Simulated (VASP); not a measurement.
# GaSi8O16 (a cell with a defect) in VASP: a series of runs

The runs below take GaSi8O16 (a cell with a defect) through single point, with PBEsol.

Program: VASP 6.6.1. These are calculated values, not measurements. Logs are shortened: lines on timing, memory, paths and dates and some standing lists are left out, and cuts for length are marked.

## Step 1: The cell of the first run

The cell holds a defect, 25 atoms: a = 6.876 Å, b = 7.012 Å, c = 7.013 Å, α = 90.00°, β = 90.00°, γ = 90.00°.

## Step 2: Single point, PBEsol, collinear spin

The input, INCAR:

```
  PREC = Accurate
  ENCUT = 520
  EDIFF = 1E-6
  ISMEAR = -1
  SIGMA = 0.05
  LREAL = F
  LASPH = T
  NELM = 200
  ALGO = Normal
  ISIF = 2
  LWAVE = F
  LCHARG = F
  ISPIN = 2
  MAGMOM = 0 0 0 0 0 0 0 0 0 0 0 0 0 0 0 0 0 0 0 0 0 0 0 0 1
  LORBIT = 11
  GGA = PS
  NBANDS = 92
  GGA_COMPAT = F
```

The input, KPOINTS:

```
Automatic mesh
0
Gamma
  1 1 1
```

The input, POSCAR:

```
GaSi8O16
1.0
    6.8758510000      0.0000000000      0.0000000000
    0.0000000000      7.0117040000      0.0000000000
    0.0000000000      0.0000000000      7.0126090000
Si O Ga
8 16 1
Direct
    0.7601822669      0.7309064958      0.7155254200
   -0.0403586407      0.4792843509      0.9818171810
    0.4981492473      0.5396120544      0.4925698838
    0.2425445229      0.7047787528      0.2086242082
    0.7387449204      0.2433217375      0.2680457445
    1.0136781614     -0.0138482743      0.5010260803
    0.2768239161      0.2820569722      0.7447442172
    0.5242987377      0.9914850941     -0.0282205952
    0.1180799293      0.1889697569      0.5532890826
    0.7846592371      0.5225548597      0.8478156988
    0.6538245230      0.8219114783      0.9013906237
    0.6060195313      0.1892835180      0.0698028366
    0.0974424838      0.6514678885      0.0501382581
    0.1116370904      0.3275808562      0.9057684522
    0.1129896503      0.8299551721      0.3634595911
    0.5832441686      0.7389929752      0.5625295806
    0.3693651884      0.8879724529      0.1099875952
    0.8156663081      0.0617396285      0.3824111682
    0.3494694693      0.5275179899      0.3050790369
    0.6449965248      0.3703664616      0.4451838110
    0.3937839840      0.0898782949      0.7991034435
    0.9440722319      0.8984406644      0.6856506615
    0.8818544788      0.4001167191      0.1929381775
    0.3950492819      0.4713404901      0.6880748663
    0.9884012903      0.5135841445      0.5160276297
```

Potentials or basis: VASP PAW PBE potentials, release 64 (Si, O, Ga_d).

Started as:

```
cat potpaw_PBE.64/Si/POTCAR potpaw_PBE.64/O/POTCAR potpaw_PBE.64/Ga_d/POTCAR > POTCAR
mpirun -np 1 vasp_gam > vasp.out
```

OUTCAR:

```text
PREC = Accurate
   ENCUT = 520
   EDIFF = 1E-6
   ISMEAR = -1
   LREAL = F
   LASPH = T
   NELM = 200
   ISIF = 2
   ISPIN = 2
   LORBIT = 11
   GGA = PS

 ion  position               nearest neighbor table
   1  0.760  0.731  0.716-  16 1.62  11 1.63  22 1.74  10 1.74  25 2.60   3 2.74   2 2.91   6 2.92
                             8 3.03
   2  0.960  0.479  0.982-  10 1.56  14 1.58  13 1.61  23 1.67   1 2.91   4 2.97   5 3.01   7 3.07

   3  0.498  0.540  0.493-  16 1.59  20 1.59  24 1.62  19 1.67   1 2.74   4 2.90   7 2.95   5 3.09

   4  0.243  0.705  0.209-  13 1.54  19 1.59  15 1.66  17 1.70   3 2.90   2 2.97
   5  0.739  0.243  0.268-  23 1.57  18 1.59  20 1.66  12 1.71   2 3.01   6 3.08   3 3.09   8 3.10

   6  0.014  0.986  0.501-  22 1.51  15 1.61   9 1.63  18 1.68   1 2.92   5 3.08
   7  0.277  0.282  0.745-  24 1.61  21 1.61  14 1.63   9 1.85   3 2.95  25 3.02   2 3.07   8 3.10

   8  0.524  0.991  0.972-  11 1.57  17 1.61  12 1.65  21 1.66   1 3.03   7 3.10   5 3.10
   9  0.118  0.189  0.553-   6 1.63   7 1.85
  10  0.785  0.523  0.848-   2 1.56   1 1.74
  11  0.654  0.822  0.901-   8 1.57   1 1.63
  12  0.606  0.189  0.070-   8 1.65   5 1.71
  13  0.097  0.651  0.050-   4 1.54   2 1.61
  14  0.112  0.328  0.906-   2 1.58   7 1.63
[... 9 lines left out ...]
  24  0.395  0.471  0.688-   7 1.61   3 1.62
  25  0.988  0.514  0.516-   1 2.60   7 3.02

  LATTYP: Found a simple orthorhombic cell.
 ALAT       =     6.8758510000
 B/A-ratio  =     1.0197579907
 C/A-ratio  =     1.0198896108

  Lattice vectors:

 A1 = (   6.8758510000,   0.0000000000,   0.0000000000)
 A2 = (   0.0000000000,   7.0117040000,   0.0000000000)
 A3 = (   0.0000000000,   0.0000000000,   7.0126090000)

Analysis of symmetry for initial positions (statically):
=====================================================================
 Subroutine PRICEL returns:
 Original cell was already a primitive cell.

 Routine SETGRP: Setting up the symmetry group for a
 simple orthorhombic supercell.

 Subroutine GETGRP returns: Found  1 space group operations
 (whereof  1 operations were pure point group operations)
 out of a pool of  8 trial point group operations.

The static configuration has the point symmetry C_1 .

Analysis of symmetry for dynamics (positions and initial velocities):
=====================================================================
 Subroutine PRICEL returns:
 Original cell was already a primitive cell.

 Routine SETGRP: Setting up the symmetry group for a
 simple orthorhombic supercell.

 Subroutine GETGRP returns: Found  1 space group operations
 (whereof  1 operations were pure point group operations)
 out of a pool of  8 trial point group operations.

The dynamic configuration has the point symmetry C_1 .

Analysis of structural, dynamic, and magnetic symmetry:
=====================================================================
 Subroutine PRICEL returns:
 Original cell was already a primitive cell.

 Routine SETGRP: Setting up the symmetry group for a
 simple orthorhombic supercell.

 Subroutine GETGRP returns: Found  1 space group operations
 (whereof  1 operations were pure point group operations)
 out of a pool of  8 trial point group operations.

The overall configuration has the point symmetry C_1 .

 Subroutine INISYM returns: Found  1 space group operations
 (whereof  1 operations are pure point group operations),
 and found     1 'primitive' translations

----------------------------------------------------------------------------------------

                                     Primitive cell

  volume of cell :     338.0879

  direct lattice vectors                    reciprocal lattice vectors
     6.875851000  0.000000000  0.000000000     0.145436543  0.000000000  0.000000000
     0.000000000  7.011704000  0.000000000     0.000000000  0.142618684  0.000000000
     0.000000000  0.000000000  7.012609000     0.000000000  0.000000000  0.142600279

  length of vectors
     6.875851000  7.011704000  7.012609000     0.145436543  0.142618684  0.142600279

  position of ions in fractional coordinates (direct lattice)
     0.760182267  0.730906496  0.715525420
     0.959641359  0.479284351  0.981817181
     0.498149247  0.539612054  0.492569884
     0.242544523  0.704778753  0.208624208
     0.738744920  0.243321737  0.268045745
     0.013678161  0.986151726  0.501026080
[... 17 lines left out ...]
     0.395049282  0.471340490  0.688074866
     0.988401290  0.513584145  0.516027630

  ion indices of the primitive-cell ions
   primitive index   ion index
                 1           1
                 2           2
                 3           3
                 4           4
                 5           5
                 6           6
[... 17 lines left out ...]
                24          24
                25          25

----------------------------------------------------------------------------------------

 KPOINTS: Automatic mesh

Automatic generation of k-mesh.
 Grid dimensions read from file:
 generate k-points for:    1    1    1

 Generating k-lattice:

  Cartesian coordinates                     Fractional coordinates (reciprocal lattice)
     0.145436543  0.000000000  0.000000000     1.000000000  0.000000000  0.000000000
     0.000000000  0.142618684  0.000000000     0.000000000  1.000000000  0.000000000
     0.000000000  0.000000000  0.142600279     0.000000000  0.000000000  1.000000000

  Length of vectors
     0.145436543  0.142618684  0.142600279

  Shift w.r.t. Gamma in fractional coordinates (k-lattice)
     0.000000000  0.000000000  0.000000000

 Subroutine IBZKPT returns following result:
 ===========================================

 Found      1 irreducible k-points:

 Following reciprocal coordinates:
            Coordinates               Weight
  0.000000  0.000000  0.000000      1.000000
   k-points           NKPTS =      1   k-points in BZ     NKDIM =      1   number of bands    NBANDS=     92
   number of dos      NEDOS =    301   number of ions     NIONS =     25
   total plane-waves  NPLWV = 157464
   dimension x,y,z NGX =    54 NGY =   54 NGZ =   54
   dimension x,y,z NGXF=   108 NGYF=  108 NGZF=  108
   ions per type =               8  16   1
   NGX,Y,Z   is equivalent  to a cutoff of  13.06, 12.80, 12.80 a.u.
   NGXF,Y,Z  is equivalent  to a cutoff of  26.11, 25.61, 25.60 a.u.
 SYSTEM =  unknown system
   PREC   = accura    normal or accurate (medium, high low for compatibility)
   ISTART =      0    job   : 0-new  1-cont  2-samecut
   ICHARG =      2    charge: 1-file 2-atom 10-const
   ISPIN  =      2    spin polarized calculation?
   LNONCOLLINEAR =      F non collinear calculations
   LSORBIT =      F    spin-orbit coupling
   LASPH  =      T    aspherical Exc in radial PAW
   ENCUT  =  520.0 eV  38.22 Ry    6.18 a.u.  12.78 13.04 13.04*2*pi/ulx,y,z
   NELM   =    200;   NELMIN=  2; NELMDL= -5     # of ELM steps
   EDIFF  = 0.1E-05   stopping-criterion for ELM
   LREAL  =      F    real-space projection
   EDIFFG = 0.1E-04   stopping-criterion for IOM
   NSW    =      0    number of steps for IOM
   IBRION =     -1    ionic relax: 0-MD 1-quasi-New 2-CG
   NFREE  =      0    steps in history (QN), initial steepest desc. (CG)
   ISIF   =      2    stress and relaxation
   ISYM   =      2    0-nonsym 1-usesym 2-fastsym
   POTIM  = 0.5000    time-step for ionic-motion
   TEBEG  =    0.0;   TEEND  =   0.0 temperature during run
   PSTRESS=    0.0 pullay stress
   NELECT =     141.0000    total number of electrons
   NUPDOWN=      -1.0000    fix difference up-down
   EMIN   =  10.00;   EMAX   =-10.00  energy-range for DOS
   EFERMI =   0.00;   METHOD = LEGACY
   ISMEAR =    -1;   SIGMA  =   0.05  broadening in eV -4-tet -1-fermi 0-gaus
   EFERMI_NEDOS =   21; number of points for ismear=-14 and -15
   IALGO  =     38    algorithm
   IMIX   =      4    mixing-type and parameters
     AMIX     =   0.40;   BMIX     =  1.00
     AMIX_MAG =   1.60;   BMIX_MAG =  1.00
  volume/ion in A,a.u.               =      13.52        91.26
  Fermi-wavevector in a.u.,A,eV,Ry     =   1.223126  2.311374 20.354833  1.496038
  Thomas-Fermi vector in A             =   2.358248
   LORBIT       =     11    0 simple, 1 ext, 2 COOP (PROOUT), +10 PAW based schemes
   GGA     = PS    functional components
   LHFCALC =     F    Hartree Fock is set to
   AEXX    =    0.0000 exact exchange contribution
   IVDW    =     0    specifies the selected vdW correction
   LEPSILON=     F    determine dielectric tensor
   LRPA    =     F    only Hartree local field effects (RPA)
 spin polarized calculation
  energy-cutoff  :      520.00
  volume of cell :      338.09
 maximum number of plane-waves:      4549
 NGX is ok and might be reduce to    50

 number of electron     140.9999994 magnetization       0.9997376

 Free energy of the ion-electron system (eV)
  ---------------------------------------------------
  ext. energy  EPLUGINS =         0.00000000
  ---------------------------------------------------
  free energy    TOTEN  =      -193.18523411 eV

  energy without entropy =     -193.18510681  energy(sigma->0) =     -193.18517046

 E-fermi :   5.9019     XC(G=0):  -9.1199

 val. band max:        5.4529715789   @ k =   0.0000   0.0000   0.0000
 cond. band min:       6.3533713287   @ k =   0.0000   0.0000   0.0000
 fundamental gap:      0.9003997498
 Fermi energy:         5.9018889282

 spin component 1

 k-point     1 :       0.0000    0.0000    0.0000
  band No.  band energies     occupation
      1     -18.9422      1.00000
      2     -18.2115      1.00000
      3     -18.0133      1.00000
      4     -17.8911      1.00000
      5     -17.7594      1.00000
      6     -17.5569      1.00000
[... 74 lines left out ...]
     81       9.6453      0.00000
     82       9.7710      0.00000
 Fermi energy:         5.9018889282

 spin component 2

 k-point     1 :       0.0000    0.0000    0.0000
  band No.  band energies     occupation
      1     -18.9149      1.00000
      2     -18.1839      1.00000
      3     -17.9877      1.00000
      4     -17.8670      1.00000
      5     -17.7314      1.00000
      6     -17.5176      1.00000
[... 74 lines left out ...]
     81       9.7461      0.00000
     82       9.8386      0.00000
 [bands above 82 left out]

------------------------ aborting loop because EDIFF is reached ----------------------------------------

  FORCE on cell =-STRESS in cart. coord.  units (eV):
  Direction    XX          YY          ZZ          XY          YZ          ZX
  --------------------------------------------------------------------------------------
  -------------------------------------------------------------------------------------
  Total       17.2077437     11.0840933     12.7554742     -2.2269293     -2.8042062     -5.8951051
  in kB       81.5464118     52.5268190     60.4473876    -10.5532774    -13.2889564    -27.9365313
  external PRESSURE =      64.8402061 kB  Pullay stress =       0.0000000 kB

 VOLUME and BASIS-vectors are now :
 -----------------------------------------------------------------------------
  energy-cutoff  :      520.00
  volume of cell :      338.09
      direct lattice vectors                 reciprocal lattice vectors
     6.875851000  0.000000000  0.000000000     0.145436543  0.000000000  0.000000000
     0.000000000  7.011704000  0.000000000     0.000000000  0.142618684  0.000000000
     0.000000000  0.000000000  7.012609000     0.000000000  0.000000000  0.142600279

 POSITION                                       TOTAL-FORCE (eV/Angst)
 -----------------------------------------------------------------------------------
      5.22690      5.12490      5.01770         2.404455      0.031241      0.312480
      6.59835      3.36060      6.88510         0.795625     -0.659290      2.422077
      3.42520      3.78360      3.45420        -0.992218     -0.881557     -0.548861
      1.66770      4.94170      1.46300         1.103000      5.226944      0.117673
      5.07950      1.70610      1.87970        -2.595048     -1.354749     -0.322774
      0.09405      6.91460      3.51350         0.238901      2.890669     -3.701420
[... 17 lines left out ...]
      2.71630      3.30490      4.82520        -0.900549     -0.722036      0.574334
      6.79610      3.60110      3.61870        -0.135705      0.377911     -0.059342
 -----------------------------------------------------------------------------------
    total drift:                                0.001752      0.000739     -0.001617

  FREE ENERGIE OF THE ION-ELECTRON SYSTEM (eV)
  ---------------------------------------------------
  free  energy   TOTEN  =      -193.1852341053 eV

  energy  without entropy=     -193.1851068097  energy(sigma->0) =     -193.18517046

 total charge

# of ion       s       p       d       tot
------------------------------------------
    1        0.652   0.942   0.000   1.594
    2        0.669   1.056   0.000   1.725
    3        0.667   1.030   0.000   1.697
    4        0.654   1.013   0.000   1.667
    5        0.657   1.002   0.000   1.659
    6        0.668   1.048   0.000   1.716
[... 17 lines left out ...]
   24        1.560   3.668   0.000   5.228
   25        1.181   0.390   9.957  11.527
--------------------------------------------------
tot         31.325  66.968   9.957 108.250

 magnetization (x)

# of ion       s       p       d       tot
------------------------------------------
    1        0.035   0.061   0.000   0.096
    2        0.000   0.001   0.000   0.001
    3       -0.000   0.000   0.000  -0.000
    4        0.000   0.000   0.000   0.001
    5       -0.000   0.000   0.000   0.000
    6        0.003   0.005   0.000   0.007
[... 17 lines left out ...]
   24        0.001   0.013   0.000   0.014
   25        0.019   0.209   0.010   0.239
--------------------------------------------------
tot          0.081   0.479   0.010   0.570
```

Wall time 2.6 min (1 thread of Intel Xeon 8481C, shared host); peak memory 0.49 GiB.

Results:

```yaml
Free_energy: -193.1852 eV
Pressure: 6.5 GPa
Largest_force: 5.745 eV/Å
Net_moment: 1.00 μB per cell
Site_moments: Si +0.10, +0.00, -0.00, +0.01 (each value once); O +0.04, -0.00, +0.00, +0.01, +0.05, +0.02 (each value once); Ga +0.24 μB
Valence_electrons_inside_the_program's_atomic_spheres: Si 1.59, 1.73, 1.70, 1.67, 1.66, 1.72, 1.57 (each value once); O 5.11, 5.19, 5.27, 5.15, 5.29, 5.24, 5.21, 5.22, 5.23, 5.20 (each value once); Ga 11.53
```

Forces on the atoms (eV/Å):
```
Si   2.404  0.031  0.312
Si   0.796 -0.659  2.422
Si  -0.992 -0.882 -0.549
Si   1.103  5.227  0.118
Si  -2.595 -1.355 -0.323
Si   0.239  2.891 -3.701
Si  -2.734 -2.559 -1.237
Si  -2.303  1.284  0.338
O    2.350  0.873  1.068
O   -0.500  0.230 -1.226
O    0.791  0.932  0.213
O    1.318 -0.359  2.135
O   -1.694 -0.236 -2.177
O    1.235 -1.229 -0.830
O    0.751 -0.576  0.398
O   -0.941  0.780 -1.562
O   -0.530 -1.695  1.625
O    0.779 -0.651 -0.494
O    1.309  0.425  0.836
O    0.428 -0.983 -0.651
O    0.402  0.323 -0.259
O   -2.449 -2.825  4.362
O    1.868  1.356 -1.333
O   -0.901 -0.722  0.574
Ga  -0.136  0.378 -0.059
```

Caveat: the k points lie up to 0.91 Å⁻¹ apart, too coarse for converged energies, forces and pressures; the atoms stand as in a frame of molecular dynamics; the PAW data sets were made with another functional, which shifts forces and pressure a little.

(Part 1 of 2 ends here.)
